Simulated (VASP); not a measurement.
# Cd3S2 (P-3m1) in VASP: single point with PBE

Aim: the single point of Cd3S2 with PBE.

Everything below comes from runs of VASP 6.6.1. Logs are shortened: lines on timing, memory, paths and dates and some standing lists are left out, and cuts for length are marked.

## Step 1: The cell of the first run

It takes space group P-3m1 (No. 164, trigonal). The conventional cell has a = 4.323 Å, b = 4.323 Å, c = 9.930 Å, α = 90.00°, β = 90.00°, γ = 120.00°. Within 5.5 Å of Cd (site symmetry -3m) lie 6 S at 4.18 Å and 12 Cd at 4.32 to 4.51 Å. Cd (site symmetry 3m) has 4 S at 2.53 to 2.82 Å within 3.3 Å. Within 3.3 Å of S (site symmetry 3m) lie 4 Cd at 2.53 to 2.82 Å.

The cell was built from a structure type or drawn by symmetry, and may not be a known phase.

## Step 2: Single point, PBE

Contents of INCAR:

```
  PREC = Accurate
  ENCUT = 520
  EDIFF = 1E-7
  ISMEAR = 0
  SIGMA = 0.01
  LREAL = False
  LASPH = True
  NELM = 100
  ALGO = Normal
  ISIF = 2
  LWAVE = False
  LCHARG = False
  GGA = PE
  NBANDS = 32
```

Contents of KPOINTS:

```
Automatic mesh
0
Gamma
  12 12 4
```

Contents of POSCAR:

```
Cd3S2
1.0
    4.3230779203      0.0000000000      0.0000000000
   -2.1615389602      3.7438953015      0.0000000000
    0.0000000000      0.0000000000      9.9296430447
Cd S
3 2
Direct
    0.0000000000      0.0000000000      0.0000000000
    0.3333333333      0.6666666667      0.6218027662
    0.6666666667      0.3333333333      0.3781972338
    0.3333333333      0.6666666667      0.3378801425
    0.6666666667      0.3333333333      0.6621198575
```

Potentials or basis: VASP PAW PBE potentials, release 64 (Cd, S).

Launch:

```bash
cat potpaw_PBE.64/Cd/POTCAR potpaw_PBE.64/S/POTCAR > POTCAR
mpirun -np 1 vasp_std > vasp.out
```

OUTCAR:

```text
PREC = Accurate
   ENCUT = 520
   EDIFF = 1E-7
   ISMEAR = 0
   LREAL = False
   LASPH = True
   NELM = 100
   ISIF = 2
   GGA = PE

 ion  position               nearest neighbor table
   1  0.000  0.000  0.000-
   2  0.333  0.667  0.622-   5 2.53   5 2.53   5 2.53   4 2.82   3 3.48   3 3.48   3 3.48
   3  0.667  0.333  0.378-   4 2.53   4 2.53   4 2.53   5 2.82   2 3.48   2 3.48   2 3.48
   4  0.333  0.667  0.338-   3 2.53   3 2.53   3 2.53   2 2.82
   5  0.667  0.333  0.662-   2 2.53   2 2.53   2 2.53   3 2.82

  LATTYP: Found a hexagonal cell.
 ALAT       =     4.3230779203
 C/A-ratio  =     2.2968919894

  Lattice vectors:

 A1 = (   4.3230779203,   0.0000000000,   0.0000000000)
 A2 = (  -2.1615389602,   3.7438953015,   0.0000000000)
 A3 = (   0.0000000000,   0.0000000000,   9.9296430447)

Analysis of symmetry for initial positions (statically):
=====================================================================
 Subroutine PRICEL returns:
 Original cell was already a primitive cell.

 Routine SETGRP: Setting up the symmetry group for a
 hexagonal supercell.

 Subroutine GETGRP returns: Found 12 space group operations
 (whereof 12 operations were pure point group operations)
 out of a pool of 24 trial point group operations.

The static configuration has the point symmetry D_3d.

Analysis of symmetry for dynamics (positions and initial velocities):
=====================================================================
 Subroutine PRICEL returns:
 Original cell was already a primitive cell.

 Routine SETGRP: Setting up the symmetry group for a
 hexagonal supercell.

 Subroutine GETGRP returns: Found 12 space group operations
 (whereof 12 operations were pure point group operations)
 out of a pool of 24 trial point group operations.

The dynamic configuration has the point symmetry D_3d.

 Subroutine INISYM returns: Found 12 space group operations
 (whereof 12 operations are pure point group operations),
 and found     1 'primitive' translations

----------------------------------------------------------------------------------------

                                     Primitive cell

  volume of cell :     160.7128

  direct lattice vectors                    reciprocal lattice vectors
     4.323077920  0.000000000  0.000000000     0.231316673  0.133550743  0.000000000
[... 86 lines left out ...]
   ISPIN  =      1    spin polarized calculation?
   LNONCOLLINEAR =      F non collinear calculations
   LSORBIT =      F    spin-orbit coupling
   LASPH  =      T    aspherical Exc in radial PAW
   ENCUT  =  520.0 eV  38.22 Ry    6.18 a.u.   8.04  8.04 18.46*2*pi/ulx,y,z
   NELM   =    100;   NELMIN=  2; NELMDL= -5     # of ELM steps
   EDIFF  = 0.1E-06   stopping-criterion for ELM
   LREAL  =      F    real-space projection
   EDIFFG = 0.1E-05   stopping-criterion for IOM
   NSW    =      0    number of steps for IOM
   IBRION =     -1    ionic relax: 0-MD 1-quasi-New 2-CG
   NFREE  =      0    steps in history (QN), initial steepest desc. (CG)
   ISIF   =      2    stress and relaxation
   ISYM   =      2    0-nonsym 1-usesym 2-fastsym
   POTIM  = 0.5000    time-step for ionic-motion
   TEBEG  =    0.0;   TEEND  =   0.0 temperature during run
   PSTRESS=    0.0 pullay stress
   NELECT =      48.0000    total number of electrons
   NUPDOWN=      -1.0000    fix difference up-down
   EMIN   =  10.00;   EMAX   =-10.00  energy-range for DOS
   EFERMI =   0.00;   METHOD = LEGACY
   ISMEAR =     0;   SIGMA  =   0.01  broadening in eV -4-tet -1-fermi 0-gaus
   EFERMI_NEDOS =   21; number of points for ismear=-14 and -15
   IALGO  =     38    algorithm
   IMIX   =      4    mixing-type and parameters
     AMIX     =   0.40;   BMIX     =  1.00
     AMIX_MAG =   1.60;   BMIX_MAG =  1.00
  volume/ion in A,a.u.               =      32.14       216.91
  Fermi-wavevector in a.u.,A,eV,Ry     =   1.094305  2.067937 16.293028  1.197504
  Thomas-Fermi vector in A             =   2.230607
   LORBIT       =      0    0 simple, 1 ext, 2 COOP (PROOUT), +10 PAW based schemes
   GGA     = PE    functional components
   LHFCALC =     F    Hartree Fock is set to
   AEXX    =    0.0000 exact exchange contribution
   IVDW    =     0    specifies the selected vdW correction
   LEPSILON=     F    determine dielectric tensor
   LRPA    =     F    only Hartree local field effects (RPA)
 non-spin polarized calculation
 Gauss-broadening in eV      SIGMA  =   0.01
  energy-cutoff  :      520.00
  volume of cell :      160.71
 maximum number of plane-waves:      4350
   NGX = 17   NGY = 17   NGZ = 37

 number of electron      48.0000000 magnetization

 Free energy of the ion-electron system (eV)
  ---------------------------------------------------
  ext. energy  EPLUGINS =         0.00000000
  ---------------------------------------------------
  free energy    TOTEN  =       -11.93558917 eV

  energy without entropy =      -11.93558917  energy(sigma->0) =      -11.93558917

 E-fermi :   0.5249     XC(G=0):  -8.1287

 val. band max:        0.4332595672   @ k =   0.3333   0.3333   0.5000
 cond. band min:       0.7030347843   @ k =   0.0000   0.0000   0.5000
 fundamental gap:      0.2697752171
 Fermi energy:         0.5248619918

 k-point     1 :       0.0000    0.0000    0.0000
  band No.  band energies     occupation
      1     -12.6215      2.00000
      2     -12.3460      2.00000
      3      -8.3845      2.00000
      4      -8.3845      2.00000
      5      -8.3213      2.00000
      6      -8.3213      2.00000
[... 829 lines left out ...]
     31       6.2055      0.00000
     32       6.5500      0.00000

 [... further k-points ...]
[... 5 lines left out ...]
  --------------------------------------------------------------------------------------
  -------------------------------------------------------------------------------------
  Total        0.2408663      0.2408663      0.1041906     -0.0000000      0.0000000      0.0000000
  in kB        2.4012437      2.4012437      1.0386964     -0.0000000      0.0000000      0.0000000
  external PRESSURE =       1.9470613 kB  Pullay stress =       0.0000000 kB

 VOLUME and BASIS-vectors are now :
 -----------------------------------------------------------------------------
  energy-cutoff  :      520.00
  volume of cell :      160.71
      direct lattice vectors                 reciprocal lattice vectors
     4.323077920  0.000000000  0.000000000     0.231316673  0.133550743  0.000000000
    -2.161538960  3.743895301  0.000000000     0.000000000  0.267101486  0.000000000
     0.000000000  0.000000000  9.929643045     0.000000000  0.000000000  0.100708555

 POSITION                                       TOTAL-FORCE (eV/Angst)
 -----------------------------------------------------------------------------------
      0.00000      0.00000      0.00000         0.000000      0.000000      0.000000
     -0.00000      2.49593      6.17428         0.000000     -0.000000     -0.004518
      2.16154      1.24797      3.75536        -0.000000      0.000000      0.004518
     -0.00000      2.49593      3.35503        -0.000000      0.000000     -0.040002
      2.16154      1.24797      6.57461         0.000000     -0.000000      0.040002
 -----------------------------------------------------------------------------------
    total drift:                               -0.000000      0.000000      0.000000

  FREE ENERGIE OF THE ION-ELECTRON SYSTEM (eV)
  ---------------------------------------------------
  free  energy   TOTEN  =       -11.9355891653 eV

  energy  without entropy=      -11.9355891653  energy(sigma->0) =      -11.93558917
```

OSZICAR:

```text
N       E                     dE             d eps       ncg     rms          rms(c)
DAV:   1     0.330970900213E+03    0.33097E+03   -0.22871E+04  4432   0.134E+03
DAV:   2     0.630800812567E+01   -0.32466E+03   -0.30798E+03  5008   0.337E+02
DAV:   3    -0.129420869301E+02   -0.19250E+02   -0.19088E+02  5360   0.805E+01
DAV:   4    -0.131919169846E+02   -0.24983E+00   -0.24975E+00  4800   0.868E+00
DAV:   5    -0.131962973840E+02   -0.43804E-02   -0.43800E-02  5360   0.113E+00    0.107E+01
DAV:   6    -0.119579362150E+02    0.12384E+01   -0.23160E+00  5160   0.129E+01    0.868E+00
DAV:   7    -0.119438766910E+02    0.14060E-01   -0.89759E-01  4912   0.422E+00    0.392E+00
DAV:   8    -0.119371580094E+02    0.67187E-02   -0.11345E-01  4952   0.273E+00    0.548E-01
DAV:   9    -0.119351121912E+02    0.20458E-02   -0.19905E-02  5168   0.139E+00    0.174E-01
DAV:  10    -0.119353494477E+02   -0.23726E-03   -0.13787E-03  5152   0.301E-01    0.127E-01
DAV:  11    -0.119356063611E+02   -0.25691E-03   -0.52455E-04  4920   0.114E-01    0.495E-02
DAV:  12    -0.119355853448E+02    0.21016E-04   -0.99368E-05  5128   0.712E-02    0.219E-02
DAV:  13    -0.119355917874E+02   -0.64426E-05   -0.48549E-05  5128   0.271E-02    0.216E-02
DAV:  14    -0.119355897072E+02    0.20802E-05   -0.42381E-06  5200   0.922E-03    0.123E-02
DAV:  15    -0.119355893633E+02    0.34391E-06   -0.94754E-07  4920   0.374E-03    0.607E-03
DAV:  16    -0.119355892186E+02    0.14466E-06   -0.33260E-07  4072   0.407E-03    0.136E-03
DAV:  17    -0.119355891653E+02    0.53296E-07   -0.17622E-07  4080   0.307E-03
   1 F= -.11935589E+02 E0= -.11935589E+02  d E =-.708540E-41
```

stdout:

```text
POSCAR found type information on POSCAR CdS
 POSCAR found :  2 types and       5 ions
 scaLAPACK will be used
 LDA part: xc-table for (Slater+PW92), standard interpolation
 POSCAR, INCAR and KPOINTS ok, starting setup
 FFT: planning ... GRIDC
 FFT: planning ... GRID_SOFT
 FFT: planning ... GRID
 WAVECAR not read
 entering main loop
```

It took 11 min on 1 thread of AMD EPYC 7R43 (Zen 3), shared host; peak memory 0.4 GiB.

What came out:

| Item | Value |
| --- | --- |
| Free energy | -11.9356 eV |
| Pressure | 0.2 GPa |
| Largest force | 0.040 eV/Å |
| Band gap on the k mesh | 0.27 eV (least direct gap 1.14 eV) |

Forces on the atoms (eV/Å):
```
Cd   0.000  0.000  0.000
Cd   0.000  0.000 -0.005
Cd   0.000  0.000  0.005
S    0.000  0.000 -0.040
S    0.000  0.000  0.040
```

Stress tensor (GPa, compression positive):
```
0.24 0.00 0.00
0.00 0.24 0.00
0.00 0.00 0.10
```

A k mesh can miss the band edges.
